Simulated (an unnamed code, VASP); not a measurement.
## SnSe in VASP and in the unnamed code

The input POSCAR:

```
SnSe
1.0
    0.0000000000      3.0099999632      3.0099999632
    3.0099999632      0.0000000000      3.0099999632
    3.0099999632      3.0099999632      0.0000000000
Sn Se
1 1
Direct
    0.0000000000      0.0000000000      0.0000000000
    0.5000000000      0.5000000000      0.5000000000
```

File INCAR.step1:

```
ALGO = Normal
EDIFF = 1E-5
ENCUT = 520
GGA = PE
ISIF = 2
ISMEAR = 0
LASPH = T
LCHARG = F
LREAL = F
LWAVE = T
NBANDS = 17
NELM = 80
PREC = Accurate
SIGMA = 0.05
```

INCAR.step2

```
AEXX = 0.05
ALGO = Normal
EDIFF = 1E-6
ENCUT = 520
GGA = PE
ISIF = 2
ISMEAR = 0
ISTART = 1
LASPH = T
LCHARG = F
LHFCALC = T
LREAL = F
LWAVE = F
NBANDS = 17
NELM = 80
PREC = Accurate
PRECFOCK = Normal
SIGMA = 0.05
```

KPOINTS

```
k-points
0
Gamma
  4 4 4
```

Input for the unnamed code:

```yaml
crystal:
  lattice:
    - [0.0, 3.0099999632, 3.0099999632]
    - [3.0099999632, 0.0, 3.0099999632]
    - [3.0099999632, 3.0099999632, 0.0]
  atoms:
    - { symbol: Sn, position: [0.0, 0.0, 0.0] }
    - { symbol: Se, position: [0.5, 0.5, 0.5] }
basis:
  ecutwfc: 420
  ecutrho_ratio: 4
kpoints:
  mp_grid: { grid: [4, 4, 4] }
hamiltonian:
  xc: { exchange: pbe, correlation: pbe, exx: { coeff: 0.05 } }
scf:
  occupations: { method: gaussian, width: 0.05 }
  n_extra_bands: 9
output:
  forces: true
  stress: true
  eigenvalues: true
  populations: true
  dos: { projected: true, de: 0.02 }
```

Alike in both runs: task single point; functional PBE-based global hybrid with a share of 0.05 of exact exchange; k mesh 4 × 4 × 4; occupations gaussian, width 0.05 eV; no spin polarisation.

|  | VASP | unnamed code |
| --- | --- | --- |
| version | VASP 6.6.1 | unnamed code |
| potentials or method | VASP PAW PBE potentials, release 64 (Sn_d, Se) | scalar-relativistic, plane waves, PAW |
| plane-wave cutoff (eV) | 520 | 420 |
| valence electrons in the cell | 20 | 30 |

```tsv
	VASP	unnamed code	unnamed code less VASP
gap on the k mesh at the Fermi level (eV)	0.67	0.64	-0.027
least direct gap on the mesh (eV)	0.67	0.64	-0.027
pressure (GPa)	-0.8	-0.7	+0.05
```

VASP's potentials were made for PBE, not for PBE-based global hybrid. VASP's potentials hold 20 valence electrons a cell and the unnamed code's 30, so a difference there can come from the potentials and not from the codes. The unnamed code's warnings: stress exchange threshold loose, stress scf threshold loose.

The k mesh is coarse, so the values compare programs but aren't converged.

How long it took:

|  | VASP | unnamed code |
| --- | --- | --- |
| wall time | not given | 5.9 s |
| run on | 1 core | 4 threads |
| processor | AMD EPYC 7R43 (Zen 3) | Arm Neoverse V1 |
| launch command | `mpirun -np 1 vasp_std > vasp.out` | `dft run input.yaml --threads 4 --pin off --max-ram 8192MiB --backend cpu --events-out ev --progress --plain --runs-dir out` |

Each run was timed once on a shared host, so it is rough. A time includes anything else that the run computed. The unnamed code was a development build.
